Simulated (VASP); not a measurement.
# TiSi18N24 (a cell with a defect) (Ti interstitial hop between voids) in VASP: further runs

The runs below take TiSi18N24 (a cell with a defect) (Ti interstitial hop between voids) through single point, with PBE.

Everything below comes from runs of VASP 6.6.1. Logs are shortened: lines on timing, memory, paths and dates and some standing lists are left out, and cuts for length are marked.

### 1 The cell of the first run

The cell holds a defect, 43 atoms: a = 7.663 Å, b = 7.663 Å, c = 8.778 Å, α = 90.00°, β = 90.00°, γ = 120.00°.

### 2 Single point, PBE

INCAR

```
  PREC = Accurate
  ENCUT = 520
  EDIFF = 1E-7
  ISMEAR = -1
  SIGMA = 0.01
  LREAL = Auto
  LASPH = T
  NELM = 60
  ALGO = Normal
  ISIF = 2
  LWAVE = F
  LCHARG = T
  GGA = PE
  LELF = T
  LVHAR = T
  NBANDS = 129
  NELECT = 202.0
```

KPOINTS

```
Automatic mesh
0
Gamma
  1 1 1
  0.25 0.25 0.25
```

POSCAR

```
TiSi18N24
1.0
    7.6633883300      0.0000000000      0.0000000000
   -3.8316941700      6.6366889800      0.0000000000
    0.0000000000      0.0000000000      8.7784169900
Si N Ti
18 24 1
Direct
    0.2275387125      0.8247361021      0.2490682548
    0.4066608372      0.2316090154      0.0851167131
    0.8212523853      0.5901151933      0.0845686644
    0.1752784356      0.4065819580      0.2487045218
    0.5895410269      0.7651554887      0.2487834655
    0.7670565905      0.1724322178      0.0850220491
    0.2333919342      0.8269918956      0.5812304207
    0.4088301922      0.2338455222      0.4141107678
    0.8215208782      0.5898533157      0.4143416751
    0.1754570118      0.4151550582      0.5811372376
    0.5902905889      0.7623176278      0.5806185792
    0.7686952557      0.1727160943      0.4144489837
    0.2268218725      0.8243291220      0.9190143290
    0.4098404785      0.2374896586      0.7545296615
    0.8238351637      0.5887405620      0.7525124413
    0.1760460889      0.4070900427      0.9197474908
    0.5910257327      0.7671879781      0.9185434013
    0.7652223717      0.1719221744      0.7533023332
    0.3302831128      0.6671831411      0.2519837008
    0.6652899831      0.3301394727      0.0845205919
    0.9659620146      0.6663723452      0.2505676140
    0.2944940927      0.9697709233      0.0832487225
    0.6669123700      0.6976082522      0.0828390814
    0.3330394315      0.3035094768      0.2505786638
    0.0298043024      0.3278972401      0.0833567146
    0.6987735184      0.0268400403      0.2511001702
    0.3342815384      0.6713031172      0.5853926745
    0.6665526013      0.3297633815      0.4213742642
    0.9676877344      0.6802690338      0.5835671746
    0.2921718370      0.9713578592      0.4171426356
    0.6621219150      0.6911640750      0.4158445656
    0.3201514435      0.2925877657      0.5846924344
    0.0313575733      0.3264222576      0.4171435470
    0.7187928455      0.0279092482      0.5842924762
    0.3312433631      0.6679842936      0.9128287035
    0.6660909792      0.3302609188      0.7479915807
    0.9660266030      0.6638233332      0.9171765262
    0.2790820792      0.9717603190      0.7483205694
    0.6795181250      0.7086062062      0.7481826174
    0.3362789930      0.3071921867      0.9186366983
    0.0316323045      0.3153885931      0.7483166962
    0.6972488597      0.0280564602      0.9170624965
    0.0141888450      0.0158500723      0.6401746473
```

Potentials or basis: VASP PAW PBE potentials, release 64 (Si, N, Ti_sv).

Started as:

```bash
> cat potpaw_PBE.64/Si/POTCAR potpaw_PBE.64/N/POTCAR potpaw_PBE.64/Ti_sv/POTCAR > POTCAR
> mpirun -np 1 vasp_std > vasp.out
```

OUTCAR:

```text
PREC = Accurate
   ENCUT = 520
   EDIFF = 1E-7
   ISMEAR = -1
   LREAL = Auto
   LASPH = T
   NELM = 60
   ISIF = 2
   GGA = PE
   NELECT = 202.0

 ion  position               nearest neighbor table
   1  0.228  0.825  0.249-  19 1.74  22 1.75  21 1.75  30 1.77  13 2.90   7 2.92   4 3.02   5 3.03
                             2 3.07   3 3.07   9 3.07   8 3.08
   2  0.407  0.232  0.085-  20 1.73  22 1.74  24 1.74  40 1.75   8 2.89  14 2.90   3 2.99   6 3.01
                             4 3.06   1 3.07  16 3.07  13 3.08
   3  0.821  0.590  0.085-  20 1.74  21 1.75  23 1.75  37 1.76   9 2.89  15 2.92   2 2.99   6 3.01
                             5 3.07   1 3.07  13 3.07  17 3.08
   4  0.175  0.407  0.249-  19 1.74  24 1.74  25 1.74  33 1.76  16 2.89  10 2.92   5 2.98   1 3.02
                             2 3.06   8 3.07  12 3.07   6 3.08
   5  0.590  0.765  0.249-  19 1.74  26 1.74  23 1.75  31 1.76  17 2.90  11 2.91   4 2.98   1 3.03
                             3 3.07   6 3.07   9 3.08  12 3.08
   6  0.767  0.172  0.085-  20 1.74  26 1.75  25 1.75  42 1.76  12 2.89  18 2.91   2 3.01   3 3.01
                            17 3.07   5 3.07   4 3.08  16 3.09
   7  0.233  0.827  0.581-  27 1.72  30 1.73  38 1.77  29 1.77  43 2.76   1 2.92  10 2.96  13 2.97
                            11 3.01   8 3.08   9 3.11  15 3.12  14 3.13
   8  0.409  0.234  0.414-  24 1.73  28 1.73  30 1.75  32 1.79   2 2.89   9 2.97  14 2.99  12 3.02
                             4 3.07   7 3.08   1 3.08  10 3.12
   9  0.822  0.590  0.414-  21 1.73  28 1.74  31 1.74  29 1.78   3 2.89  15 2.97   8 2.97  12 3.01
[... 17 lines left out ...]
  18  0.765  0.172  0.753-  36 1.72  42 1.73  41 1.77  34 1.78  43 2.89   6 2.91  12 2.97  15 3.00
                            14 3.01  17 3.06  16 3.10  11 3.12  10 3.13
  19  0.330  0.667  0.252-   5 1.74   4 1.74   1 1.74
  20  0.665  0.330  0.085-   2 1.73   6 1.74   3 1.74
  21  0.966  0.666  0.251-   9 1.73   3 1.75   1 1.75
  22  0.294  0.970  0.083-  13 1.74   2 1.74   1 1.75
  23  0.667  0.698  0.083-  17 1.74   5 1.75   3 1.75
  24  0.333  0.304  0.251-   8 1.73   4 1.74   2 1.74
  25  0.030  0.328  0.083-  16 1.73   4 1.74   6 1.75
  26  0.699  0.027  0.251-  12 1.73   5 1.74   6 1.75
  27  0.334  0.671  0.585-   7 1.72  10 1.72  11 1.72
  28  0.667  0.330  0.421-   8 1.73  12 1.73   9 1.74
  29  0.968  0.680  0.584-   7 1.77  15 1.77   9 1.78
  30  0.292  0.971  0.417-   7 1.73   8 1.75   1 1.77
  31  0.662  0.691  0.416-  11 1.73   9 1.74   5 1.76
  32  0.320  0.293  0.585-  10 1.78  14 1.78   8 1.79  43 2.29
  33  0.031  0.326  0.417-  10 1.73  12 1.75   4 1.76
  34  0.719  0.028  0.584-  11 1.76  18 1.78  12 1.78
  35  0.331  0.668  0.913-  17 1.74  13 1.74  16 1.74
  36  0.666  0.330  0.748-  14 1.72  18 1.72  15 1.73
  37  0.966  0.664  0.917-  15 1.73  13 1.75   3 1.76
  38  0.279  0.972  0.748-  14 1.76   7 1.77  13 1.80
  39  0.680  0.709  0.748-  11 1.76  15 1.76  17 1.79
  40  0.336  0.307  0.919-  14 1.73  16 1.74   2 1.75
[... 215 lines left out ...]
   NUPDOWN=      -1.0000    fix difference up-down
   EMIN   =  10.00;   EMAX   =-10.00  energy-range for DOS
   EFERMI =   0.00;   METHOD = LEGACY
   ISMEAR =    -1;   SIGMA  =   0.01  broadening in eV -4-tet -1-fermi 0-gaus
   EFERMI_NEDOS =   21; number of points for ismear=-14 and -15
   IALGO  =     38    algorithm
   IMIX   =      4    mixing-type and parameters
     AMIX     =   0.40;   BMIX     =  1.00
     AMIX_MAG =   1.60;   BMIX_MAG =  1.00
  volume/ion in A,a.u.               =      10.38        70.07
  Fermi-wavevector in a.u.,A,eV,Ry     =   1.256789  2.374987 21.490663  1.579519
  Thomas-Fermi vector in A             =   2.390480
   LORBIT       =      0    0 simple, 1 ext, 2 COOP (PROOUT), +10 PAW based schemes
   GGA     = PE    functional components
   LHFCALC =     F    Hartree Fock is set to
   AEXX    =    0.0000 exact exchange contribution
   IVDW    =     0    specifies the selected vdW correction
   LEPSILON=     F    determine dielectric tensor
   LRPA    =     F    only Hartree local field effects (RPA)
 non-spin polarized calculation
  energy-cutoff  :      520.00
  volume of cell :      446.47
 maximum number of plane-waves:     12026
 NGX is ok and might be reduce to    60
   NGX = 29   NGY = 29   NGZ = 33

 number of electron     202.0000005 magnetization

 Free energy of the ion-electron system (eV)
  ---------------------------------------------------
  ext. energy  EPLUGINS =         0.00000000
  ---------------------------------------------------
  free energy    TOTEN  =      -366.16743407 eV

  energy without entropy =     -366.15365098  energy(sigma->0) =     -366.16054252

 E-fermi :   9.0482     XC(G=0): -10.9140

 val. band max:        9.0321943918   @ k =   0.2500   0.2500   0.2500
 cond. band min:       9.0646684848   @ k =   0.2500   0.5000   0.2500
 fundamental gap:      0.0324740930
 Fermi energy:         9.0481865736

 k-point     1 :       0.2500    0.2500    0.2500
  band No.  band energies     occupation
      1     -48.7355      2.00000
      2     -25.2023      2.00000
      3     -25.0206      2.00000
      4     -24.9723      2.00000
      5     -10.6680      2.00000
      6     -10.2034      2.00000
[... 685 lines left out ...]
    112      12.4391      0.00000
    113      12.5058      0.00000
 [bands above 113 left out]

------------------------ aborting loop because EDIFF is reached ----------------------------------------

  FORCE on cell =-STRESS in cart. coord.  units (eV):
  Direction    XX          YY          ZZ          XY          YZ          ZX
  --------------------------------------------------------------------------------------
  -------------------------------------------------------------------------------------
  Total      -18.7350870    -17.8905173    -18.7695118      1.3803259      0.0424272      0.2444420
  in kB      -67.2322725    -64.2014705    -67.3558085      4.9534036      0.1522533      0.8771984
  external PRESSURE =     -66.2631839 kB  Pullay stress =       0.0000000 kB

 VOLUME and BASIS-vectors are now :
 -----------------------------------------------------------------------------
  energy-cutoff  :      520.00
  volume of cell :      446.47
      direct lattice vectors                 reciprocal lattice vectors
     7.663388330  0.000000000  0.000000000     0.130490582  0.075338772  0.000000000
    -3.831694170  6.636688980  0.000000000     0.000000000  0.150677545  0.000000000
     0.000000000  0.000000000  8.778416990     0.000000000  0.000000000  0.113915755

 POSITION                                       TOTAL-FORCE (eV/Angst)
 -----------------------------------------------------------------------------------
     -1.41642      5.47352      2.18642        -0.041428     -0.093337     -0.014467
      2.22895      1.53712      0.74719        -0.037569      0.085010      0.013144
      4.03243      3.91641      0.74238         0.035320     -0.007847     -0.013044
     -0.21467      2.69836      2.18323        -0.039273      0.031762     -0.008723
      1.58604      5.07810      2.18393         0.038542     -0.073168     -0.029114
      5.21755      1.14438      0.74636         0.092049      0.101131     -0.019609
[... 35 lines left out ...]
      5.23578      0.18620      8.05036        -0.029609      0.098665      0.016171
      0.04800      0.10519      5.61972        -0.261714     -0.550756      0.979300
 -----------------------------------------------------------------------------------
    total drift:                               -0.002952     -0.000320     -0.012910

  FREE ENERGIE OF THE ION-ELECTRON SYSTEM (eV)
  ---------------------------------------------------
  free  energy   TOTEN  =      -366.1674340663 eV

  energy  without entropy=     -366.1536509826  energy(sigma->0) =     -366.16054252
```

Wall time 15 min (1 thread of Intel Xeon 6975P-C (Granite Rapids), shared host); peak memory 0.65 GiB.

What came out:

```
Free energy   : -366.1674 eV
Largest force : 1.154 eV/Å
```

Forces in eV/Å, atoms in the order of the input:
```
Si  -0.041 -0.093 -0.014
Si  -0.038  0.085  0.013
Si   0.035 -0.008 -0.013
Si  -0.039  0.032 -0.009
Si   0.039 -0.073 -0.029
Si   0.092  0.101 -0.020
Si  -0.040 -0.043 -0.062
Si  -0.070  0.043  0.032
Si   0.004 -0.023 -0.044
Si   0.086 -0.056 -0.068
Si   0.032 -0.022 -0.038
Si   0.052  0.138 -0.036
Si  -0.054 -0.127  0.014
Si  -0.022  0.079 -0.078
Si   0.026  0.000  0.002
Si  -0.023  0.056 -0.010
Si   0.064 -0.057 -0.019
Si   0.044  0.057 -0.052
N   -0.005 -0.013 -0.055
N    0.016  0.018 -0.013
N    0.099  0.130 -0.011
N    0.042 -0.079 -0.047
N   -0.022  0.021 -0.023
N   -0.008 -0.061 -0.011
N   -0.085 -0.078 -0.028
N    0.003  0.109 -0.011
N   -0.018 -0.066  0.009
N    0.016  0.036 -0.013
N    0.045  0.221  0.048
N    0.226 -0.089 -0.122
N   -0.005  0.056 -0.034
N    0.010 -0.113 -0.023
N   -0.193  0.065 -0.069
N   -0.147  0.117 -0.007
N   -0.024 -0.020 -0.025
N    0.020  0.060 -0.012
N    0.115  0.107  0.000
N    0.052 -0.076 -0.033
N    0.051  0.193  0.015
N    0.007 -0.046 -0.042
N   -0.051 -0.127 -0.056
N   -0.030  0.099  0.016
Ti  -0.262 -0.551  0.979
```

Caveat: the k points lie up to 0.95 Å⁻¹ apart; the cell carries a net charge on a neutralising background, which shifts energy and pressure; the cell is charged against a uniform background, so pressure and absolute levels hang on convention.

### 3 Single point, PBE

INCAR

```
SYSTEM = TiSi18N24
ALGO     = Normal         ! electronic algorithm
EDIFF    = 1E-6           ! SCF threshold, eV
ENCUT    = 520            ! plane-wave cutoff, eV
GGA      = PE             ! functional
ISIF     = 2              ! what is computed and relaxed
ISMEAR   = -1             ! smearing method
LASPH    = .TRUE.         ! aspherical terms in the spheres
LCHARG   = .FALSE.        ! write CHGCAR
LREAL    = Auto         
LWAVE    = .FALSE.        ! write WAVECAR
NBANDS   = 129            ! bands
NELECT   = 202.0        
NELM     = 80             ! most SCF steps
PREC     = Accurate       ! precision mode
SIGMA    = 0.01           ! smearing width, eV
```

KPOINTS is that of step 2.

POSCAR

```
TiSi18N24
1.0
    7.6633883300      0.0000000000      0.0000000000
   -3.8316941700      6.6366889800      0.0000000000
    0.0000000000      0.0000000000      8.7784169900
Si N Ti
18 24 1
Direct
    0.2259276898      0.8247061172      0.2492427738
    0.4069944198      0.2318220734      0.0845087447
    0.8208314531      0.5897903325      0.0841152797
    0.1755785830      0.4059822614      0.2485252184
    0.5890512705      0.7644090322      0.2490844309
    0.7666873542      0.1717589906      0.0847242733
    0.2318074903      0.8263213805      0.5830536423
    0.4106425974      0.2360197991      0.4130351753
    0.8214254580      0.5895236332      0.4146328437
    0.1750079827      0.4192495698      0.5827614484
    0.5899488478      0.7608081402      0.5816553264
    0.7684296040      0.1709038955      0.4145485461
    0.2258353660      0.8245658364      0.9187124523
    0.4087691549      0.2369851902      0.7555129823
    0.8223795803      0.5876794907      0.7523484026
    0.1758629214      0.4066182713      0.9198278014
    0.5905890152      0.7663586489      0.9182860656
    0.7660439435      0.1716319694      0.7537565153
    0.3293267684      0.6672672191      0.2531707029
    0.6653493569      0.3297070281      0.0842763565
    0.9651803078      0.6649668251      0.2505537163
    0.2938679361      0.9697368702      0.0835862549
    0.6664925452      0.6973466760      0.0832162565
    0.3346723681      0.3049409135      0.2498105299
    0.0295496194      0.3273260215      0.0838514508
    0.6973699447      0.0260479285      0.2511923280
    0.3351252805      0.6734058223      0.5847481392
    0.6670259810      0.3285560023      0.4210279603
    0.9664392498      0.6752877848      0.5831444332
    0.2859997052      0.9720699613      0.4194887306
    0.6605873850      0.6892488127      0.4164891010
    0.3224582734      0.2964333579      0.5837306437
    0.0321900626      0.3202348349      0.4190461679
    0.7214517572      0.0265676153      0.5846705626
    0.3305190613      0.6680960963      0.9130897984
    0.6652302167      0.3286560522      0.7475137041
    0.9652432480      0.6635249916      0.9167820359
    0.2797345901      0.9721205890      0.7476902735
    0.6739194222      0.7023131586      0.7484627362
    0.3372832156      0.3084325642      0.9192189217
    0.0321356971      0.3170710585      0.7483039377
    0.6970605789      0.0273836849      0.9170221703
    0.0312136068      0.0353900869      0.6097520779
```

Potentials or basis: VASP PAW PBE potentials, release 64 (Si, N, Ti_sv).

Started as:

```bash
> cat potpaw_PBE.64/Si/POTCAR potpaw_PBE.64/N/POTCAR potpaw_PBE.64/Ti_sv/POTCAR > POTCAR
> mpirun -np 1 vasp_std > vasp.out
```

It took 8.9 min on 1 thread of Intel Xeon 6975P-C (Granite Rapids), shared host; peak memory 0.65 GiB.

It converged, with:

| Property | Result |
| --- | --- |
| Free energy | -365.8084 eV |
| Largest force | 0.331 eV/Å |

Forces on the atoms (eV/Å):
```
Si  -0.080 -0.100  0.002
Si  -0.024  0.088  0.011
Si   0.029 -0.017 -0.022
Si  -0.013  0.017 -0.010
Si   0.036 -0.095 -0.011
Si   0.091  0.090 -0.020
Si  -0.079 -0.071 -0.014
Si  -0.046  0.092  0.030
Si  -0.001 -0.033 -0.039
Si   0.028  0.101 -0.014
Si   0.043 -0.058 -0.004
Si   0.035  0.081 -0.014
Si  -0.082 -0.121  0.021
Si  -0.029  0.083 -0.049
Si   0.009 -0.011  0.005
Si  -0.038  0.047  0.009
Si   0.076 -0.073 -0.040
Si   0.048  0.069 -0.011
N   -0.036 -0.025 -0.018
N    0.023  0.019 -0.004
N    0.088  0.099  0.006
N    0.029 -0.077 -0.014
N   -0.028  0.013 -0.012
N    0.012 -0.050 -0.015
N   -0.076 -0.088  0.010
N   -0.018  0.094  0.003
N   -0.046 -0.074  0.005
N    0.038 -0.001 -0.022
N    0.093  0.121  0.046
N    0.116 -0.086 -0.018
N   -0.037 -0.006 -0.032
N    0.082  0.021  0.002
N   -0.084 -0.066  0.028
N   -0.062  0.100  0.023
N   -0.032 -0.013 -0.018
N    0.001  0.022 -0.006
N    0.113  0.082  0.004
N    0.046 -0.062 -0.030
N    0.008  0.106  0.022
N    0.009 -0.009 -0.010
N   -0.069 -0.116 -0.040
N   -0.045  0.102  0.026
Ti  -0.128 -0.197  0.233
```

Levels at points of the mesh, in eV from the Fermi level:
```tsv
k point	band 98	band 99	band 100	band 101	band 102	band 103	band 104	band 105
(0.25, 0.25, 0.25)	-2.85	-2.78	-2.66	-0.01	0.06	0.21	0.76	1.25
```

Caveat: the k points lie up to 0.95 Å⁻¹ apart; the cell carries a net charge on a neutralising background, which shifts energy and pressure; the cell is charged against a uniform background, so pressure and absolute levels hang on convention.
